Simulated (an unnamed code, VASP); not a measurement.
# Os: VASP beside the unnamed code

Contents of INCAR:

```
PREC = Accurate ; ENCUT = 520
EDIFF = 1E-7 ; ISMEAR = -1
SIGMA = 0.1 ; LREAL = F
LASPH = T ; NELM = 80
ALGO = Normal ; ISIF = 2
LWAVE = F ; LCHARG = F
NBANDS = 15
```

The input KPOINTS:

```
Automatic mesh
0
Gamma
  11 11 6
```

Contents of POSCAR:

```
Os
1.0
    2.7175247593      0.0000000000      0.0000000000
   -1.3587623796      2.3534454770      0.0000000000
    0.0000000000      0.0000000000      4.2844606214
Os
2
Direct
    0.3333333333      0.6666666667      0.2500000000
    0.6666666667      0.3333333333      0.7500000000
```

Input for the unnamed code:

```yaml
crystal:
  lattice:
    - [2.7175247593, 0.0, 0.0]
    - [-1.3587623796, 2.353445477, 0.0]
    - [0.0, 0.0, 4.2844606214]
  atoms:
    - { symbol: Os, position: [0.3333333333, 0.6666666667, 0.25] }
    - { symbol: Os, position: [0.6666666667, 0.3333333333, 0.75] }
hamiltonian:
  xc: lda
  pseudopotentials:
    kind: paw
    paw:
      Os: "pseudopotentials/Os.paw"
basis:
  ecutwfc: 420
  fft_grid_basis: typed
kpoints:
  mp_grid: { grid: [11, 11, 6], shift: [0, 0, 0] }
magnetization:
  spin_polarized: false
scf:
  occupations: { method: fermi_dirac, width: 0.1 }
  lower_state_search: "off"
output:
  stress: true
```

Alike in both runs: task single point; functional LDA; k mesh 11 × 11 × 6; occupations fermi-dirac, width 0.1 eV; no spin polarisation.

```csv
,VASP,unnamed code
version,VASP 6.6.1,unnamed code
potentials or method,"VASP PAW LDA potentials, release 64 (Os), cutoff 520 eV","plane waves (420 eV) with PAW, scalar-relativistic"
valence electrons in the cell,16,32
```

The unnamed code gave:

* pressure (GPa): 0.2
* traceless stress, the component that is largest in VASP (GPa): 1.16

Task: Which values does VASP return?

Result: Pressure (GPa): 1.2; traceless stress, the component that is largest in VASP (GPa): 1.06.

LDA's correlation is that of Perdew and Zunger in VASP and of Perdew and Wang (1992) in the unnamed code. VASP's potentials hold 16 valence electrons a cell and the unnamed code's 32, so a difference there can come from the potentials and not from the codes.

Spin-orbit coupling is off throughout.

How long it took:

|  | VASP | unnamed code |
| --- | --- | --- |
| wall time | not given | 0.78 s |
| run on | 1 core | 2 threads |
| processor | Intel Xeon 6975P-C | Arm Neoverse V2 |
| launch command | `mpirun -np 1 vasp_std > vasp.out` | `dft run input.yaml --threads 2 --pin off --max-ram 5120MiB --backend cpu --events-out ev --progress --plain --runs-dir out` |

Each run was timed once on a shared host, so it is rough. A time includes anything else that the run computed. The unnamed code was a development build.
